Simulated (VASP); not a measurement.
Write the native input for VASP 6.6.1 that does the following.

```
Task                   : single point
Functional             : PBE
Potentials or basis    : VASP PAW PBE potentials, release 64 (In_d, Ge_d, O)
Cutoff                 : 600 eV
k mesh                 : 4 × 4 × 2
Occupations            : gaussian, width 0.15 eV
Spin                   : no spin polarisation
Dipole correction      : no
Further INCAR settings : ALGO = Normal; EDIFF = 1e-06; NBANDS = 38
```

The structure of In2GeO3 lies in POSCAR:

```
In2GeO3
1.0
    3.6496114792      0.0000000027      0.0000000000
   -1.8248057420      3.1606562536      0.0000000000
    0.0000000000      0.0000000000      9.0871737410
In Ge O
2 1 3
Direct
    0.3333333333      0.6666666667      0.3282948616
    0.3333333333      0.6666666667      0.6717051384
    0.6666666667      0.3333333333      0.0000000000
    0.6666666667      0.3333333333      0.5000000000
    0.0000000000      0.0000000000      0.0000000000
    0.0000000000      0.0000000000      0.5000000000
```

The cell was generated, and may not be a known phase.

These files were run (other wordings do the same):

INCAR

```
PREC     = Accurate       # precision mode
ENCUT    = 600            # plane-wave cutoff, eV
EDIFF    = 1E-6           # SCF threshold, eV
ISMEAR   = 0              # smearing method
SIGMA    = 0.15           # smearing width, eV
LREAL    = F              # projectors in reciprocal space
LASPH    = T              # aspherical terms in the spheres
NELM     = 120            # most SCF steps
ALGO     = Normal         # electronic algorithm
ISIF     = 2              # what is computed and relaxed
LWAVE    = F              # write WAVECAR
LCHARG   = F              # write CHGCAR
GGA      = PE             # functional
NBANDS   = 38             # bands
GGA_COMPAT= F
```

KPOINTS

```
Automatic mesh
0
Gamma
  4 4 2
```

Potentials or basis: VASP PAW PBE potentials, release 64 (In_d, Ge_d, O).

The run is started by

```sh
$ cat potpaw_PBE.64/In_d/POTCAR potpaw_PBE.64/Ge_d/POTCAR potpaw_PBE.64/O/POTCAR > POTCAR
$ mpirun -np 1 vasp_std > vasp.out
```

It gave:

```
Pressure               : 0.2 GPa
Band gap on the k mesh : zero (bands 29 and 30 overlap by 0.85 eV)
```

Caveat: the k points lie up to 0.50 Å⁻¹ apart, too coarse for converged energies and pressures of a metal; spin-orbit coupling is left out, which moves the levels of the heavy elements.

Run time: 2.3 min on 1 thread of Intel(R) Xeon(R) Processor (Emerald Rapids) (shared host), peak memory 0.26 GiB.
